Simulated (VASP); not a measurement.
# LiPr3N2 in VASP: single point with PBE

Aim: the single point of LiPr3N2 with PBE.

Everything below comes from runs of VASP 6.6.1. Logs are shortened: lines on timing, memory, paths and dates and some standing lists are left out, and cuts for length are marked.

## 1. The cell of the first run

The typed cell holds 6 atoms: a = 6.315 Å, b = 6.315 Å, c = 4.902 Å, α = 90.00°, β = 90.00°, γ = 120.00°.

The cell was generated, and may not be a known phase.

## 2. Single point, PBE

The input, INCAR:

```
SYSTEM = LiPr3N2
  ALGO = Normal
  EDIFF = 1E-6
  ENCUT = 750
  GGA = PE
  GGA_COMPAT = .False.
  ISIF = 2
  ISMEAR = 0
  LASPH = .True.
  LCHARG = .True.
  LELF = .True.
  LMAXMIX = 6
  LREAL = .False.
  LVHAR = .True.
  LWAVE = .False.
  NBANDS = 32
  NELM = 200
  PREC = Accurate
  SIGMA = 0.2
```

The input, KPOINTS:

```
k-points
0
Gamma
  4 4 3
  0 0 0
```

The input, POSCAR:

```
LiPr3N2
1.0
    6.3148214133      0.0000000000      0.0000000000
   -3.1574107067      5.4687957643      0.0000000000
    0.0000000000      0.0000000000      4.9022527904
Li Pr N
1 3 2
Direct
    0.6666666667      0.3333333333      0.1936521087
    0.4979094835      0.5020905165      0.6937226374
    0.4979094835     -0.0041810330      0.6937226374
    1.0041810330      0.5020905165      0.6937226374
    0.0000000000      0.0000000000      0.5707078861
    0.0000000000      0.0000000000      0.8165629631
```

Potentials or basis: VASP PAW PBE potentials, release 64 (Li_sv, Pr_3, N), 4f in core.

On the command line:

```
> cat potpaw_PBE.64/Li_sv/POTCAR potpaw_PBE.64/Pr_3/POTCAR potpaw_PBE.64/N/POTCAR > POTCAR
> mpirun -np 1 vasp_std > vasp.out
```

OUTCAR:

```text
SYSTEM = LiPr3N2
   EDIFF = 1E-6
   ENCUT = 750
   GGA = PE
   ISIF = 2
   ISMEAR = 0
   LASPH = .True.
   LREAL = .False.
   NELM = 200
   PREC = Accurate

 ion  position               nearest neighbor table
   1  0.667  0.333  0.194-   4 3.07   3 3.07   2 3.07   4 3.07   3 3.07   2 3.07
   2  0.498  0.502  0.694-   1 3.07   1 3.07   4 3.12   3 3.12   4 3.20   3 3.20
   3  0.498  0.996  0.694-   1 3.07   1 3.07   4 3.12   2 3.12   4 3.20   2 3.20
   4  0.004  0.502  0.694-   1 3.07   1 3.07   3 3.12   2 3.12   3 3.20   2 3.20
   5  0.000  0.000  0.571-   6 1.21
   6  0.000  0.000  0.817-   5 1.21

  LATTYP: Found a hexagonal cell.
 ALAT       =     6.3148214133
 C/A-ratio  =     0.7763090149

  Lattice vectors:

 A1 = (   6.3148214133,   0.0000000000,   0.0000000000)
 A2 = (  -3.1574107067,   5.4687957643,   0.0000000000)
 A3 = (   0.0000000000,   0.0000000000,   4.9022527904)

Analysis of symmetry for initial positions (statically):
=====================================================================
 Subroutine PRICEL returns:
 Original cell was already a primitive cell.

 Routine SETGRP: Setting up the symmetry group for a
 hexagonal supercell.

 Subroutine GETGRP returns: Found  6 space group operations
 (whereof  6 operations were pure point group operations)
 out of a pool of 24 trial point group operations.

The static configuration has the point symmetry C_3v.

Analysis of symmetry for dynamics (positions and initial velocities):
=====================================================================
 Subroutine PRICEL returns:
 Original cell was already a primitive cell.

 Routine SETGRP: Setting up the symmetry group for a
 hexagonal supercell.

 Subroutine GETGRP returns: Found  6 space group operations
 (whereof  6 operations were pure point group operations)
 out of a pool of 24 trial point group operations.

The dynamic configuration has the point symmetry C_3v.

 Subroutine INISYM returns: Found  6 space group operations
 (whereof  6 operations are pure point group operations),
 and found     1 'primitive' translations

----------------------------------------------------------------------------------------

                                     Primitive cell

  volume of cell :     169.2967

  direct lattice vectors                    reciprocal lattice vectors
     6.314821413  0.000000000  0.000000000     0.158357606  0.091427806  0.000000000
[... 79 lines left out ...]
   LREAL  =      F    real-space projection
   EDIFFG = 0.1E-04   stopping-criterion for IOM
   NSW    =      0    number of steps for IOM
   IBRION =     -1    ionic relax: 0-MD 1-quasi-New 2-CG
   NFREE  =      0    steps in history (QN), initial steepest desc. (CG)
   ISIF   =      2    stress and relaxation
   ISYM   =      2    0-nonsym 1-usesym 2-fastsym
   POTIM  = 0.5000    time-step for ionic-motion
   TEBEG  =    0.0;   TEEND  =   0.0 temperature during run
   PSTRESS=    0.0 pullay stress
   NELECT =      46.0000    total number of electrons
   NUPDOWN=      -1.0000    fix difference up-down
   EMIN   =  10.00;   EMAX   =-10.00  energy-range for DOS
   EFERMI =   0.00;   METHOD = LEGACY
   ISMEAR =     0;   SIGMA  =   0.20  broadening in eV -4-tet -1-fermi 0-gaus
   EFERMI_NEDOS =   21; number of points for ismear=-14 and -15
   IALGO  =     38    algorithm
   IMIX   =      4    mixing-type and parameters
     AMIX     =   0.40;   BMIX     =  1.00
     AMIX_MAG =   1.60;   BMIX_MAG =  1.00
  volume/ion in A,a.u.               =      28.22       190.41
  Fermi-wavevector in a.u.,A,eV,Ry     =   1.060339  2.003750 15.297277  1.124318
  Thomas-Fermi vector in A             =   2.195716
   LORBIT       =      0    0 simple, 1 ext, 2 COOP (PROOUT), +10 PAW based schemes
   GGA     = PE    functional components
   LHFCALC =     F    Hartree Fock is set to
   AEXX    =    0.0000 exact exchange contribution
   IVDW    =     0    specifies the selected vdW correction
   LEPSILON=     F    determine dielectric tensor
   LRPA    =     F    only Hartree local field effects (RPA)
 non-spin polarized calculation
 Gauss-broadening in eV      SIGMA  =   0.20
  energy-cutoff  :      750.00
  volume of cell :      169.30
 maximum number of plane-waves:      7914
   NGX = 29   NGY = 29   NGZ = 21

 number of electron      46.0000002 magnetization

 Free energy of the ion-electron system (eV)
  ---------------------------------------------------
  ext. energy  EPLUGINS =         0.00000000
  ---------------------------------------------------
  free energy    TOTEN  =       -28.58183158 eV

  energy without entropy =      -28.41424441  energy(sigma->0) =      -28.49803799

 E-fermi :   2.1963     XC(G=0):  -8.5289

 val. band max:        2.1335137934   @ k =   0.2500   0.2500   0.0000
 cond. band min:       2.2297797834   @ k =   0.2500   0.2500   0.3333
 fundamental gap:      0.0962659900
 Fermi energy:         2.1962687757

 k-point     1 :       0.0000    0.0000    0.0000
  band No.  band energies     occupation
      1     -43.8966      2.00000
      2     -34.4560      2.00000
      3     -34.0612      2.00000
      4     -34.0612      2.00000
      5     -20.2369      2.00000
      6     -17.7453      2.00000
[... 304 lines left out ...]
     31       4.5755      0.00000
     32       4.9226      0.00000

------------------------ aborting loop because EDIFF is reached ----------------------------------------

  FORCE on cell =-STRESS in cart. coord.  units (eV):
  Direction    XX          YY          ZZ          XY          YZ          ZX
  --------------------------------------------------------------------------------------
  -------------------------------------------------------------------------------------
  Total        0.3849239      0.3849239      0.5959109     -0.0000000     -0.0000000      0.0000000
  in kB        3.6428140      3.6428140      5.6395370     -0.0000000     -0.0000000      0.0000000
  external PRESSURE =       4.3083884 kB  Pullay stress =       0.0000000 kB

 VOLUME and BASIS-vectors are now :
 -----------------------------------------------------------------------------
  energy-cutoff  :      750.00
  volume of cell :      169.30
      direct lattice vectors                 reciprocal lattice vectors
     6.314821413  0.000000000  0.000000000     0.158357606  0.091427806  0.000000000
    -3.157410707  5.468795764  0.000000000     0.000000000  0.182855613  0.000000000
     0.000000000  0.000000000  4.902252790     0.000000000  0.000000000  0.203987849

 POSITION                                       TOTAL-FORCE (eV/Angst)
 -----------------------------------------------------------------------------------
      3.15741      1.82293      0.94933        -0.000000      0.000000      0.001568
      1.55890      2.74583      3.40080        -0.004363      0.002519     -0.000579
     -0.00000      5.44593      3.40080         0.000000     -0.005037     -0.000579
     -1.55890      2.74583      3.40080         0.004363      0.002519     -0.000579
      0.00000      0.00000      2.79775         0.000000      0.000000     -0.470919
      0.00000      0.00000      4.00300        -0.000000      0.000000      0.471088
 -----------------------------------------------------------------------------------
    total drift:                               -0.000001      0.000001     -0.000668

  FREE ENERGIE OF THE ION-ELECTRON SYSTEM (eV)
  ---------------------------------------------------
  free  energy   TOTEN  =       -28.5818315842 eV

  energy  without entropy=      -28.4142444055  energy(sigma->0) =      -28.49803799
```

OSZICAR:

```text
N       E                     dE             d eps       ncg     rms          rms(c)
DAV:   1     0.444299515266E+03    0.44430E+03   -0.25564E+04   576   0.173E+03
DAV:   2     0.957231507178E+01   -0.43473E+03   -0.41934E+03   664   0.390E+02
DAV:   3    -0.273014573647E+02   -0.36874E+02   -0.35444E+02   888   0.101E+02
DAV:   4    -0.306531346982E+02   -0.33517E+01   -0.32740E+01   904   0.266E+01
DAV:   5    -0.308556929055E+02   -0.20256E+00   -0.20237E+00   872   0.522E+00    0.110E+01
DAV:   6    -0.289578015765E+02    0.18979E+01   -0.32689E+00   744   0.766E+00    0.605E+00
DAV:   7    -0.286939488968E+02    0.26385E+00   -0.14420E+00   800   0.431E+00    0.298E+00
DAV:   8    -0.285951800854E+02    0.98769E-01   -0.56534E-01   840   0.276E+00    0.147E+00
DAV:   9    -0.285804525772E+02    0.14728E-01   -0.60006E-02   776   0.114E+00    0.380E-01
DAV:  10    -0.285817231454E+02   -0.12706E-02   -0.93192E-03   872   0.414E-01    0.129E-01
DAV:  11    -0.285817480198E+02   -0.24874E-04   -0.67272E-04   784   0.133E-01    0.547E-02
DAV:  12    -0.285818202441E+02   -0.72224E-04   -0.15044E-04   784   0.609E-02    0.158E-02
DAV:  13    -0.285818309026E+02   -0.10659E-04   -0.15716E-05   792   0.201E-02    0.562E-03
DAV:  14    -0.285818315842E+02   -0.68160E-06   -0.26770E-06   608   0.759E-03
   1 F= -.28581832E+02 E0= -.28498038E+02  d E =-.167587E+00
```

It took 59 s on 1 thread of Intel Xeon 6975P-C (Granite Rapids), shared host; peak memory 0.41 GiB.

Results:

```yaml
Free_energy: -28.5818 eV
Pressure: 0.4 GPa
Largest_force: 0.471 eV/Å
Band_gap_on_the_k_mesh: zero (bands 23 and 24 overlap by 1.02 eV)
```

Forces in eV/Å, atoms in the order of the input:
```
Li   0.000  0.000  0.002
Pr  -0.004  0.003 -0.001
Pr   0.000 -0.005 -0.001
Pr   0.004  0.003 -0.001
N    0.000  0.000 -0.471
N    0.000  0.000  0.471
```

Stress tensor (GPa, compression positive):
```
0.36 0.00 0.00
0.00 0.36 0.00
0.00 0.00 0.56
```

Caveat: the k points lie up to 0.43 Å⁻¹ apart, too coarse for converged energies and pressures of a metal; the standard files for N, O and F lose accuracy on very short bonds; spin-orbit coupling is left out, which moves the levels of the heavy elements; the 4f electrons are frozen in the core, so they carry no moment and show no levels; the run has no spin polarisation.

The gap in the log of VASP goes by the Fermi energy; the results here count the filled bands.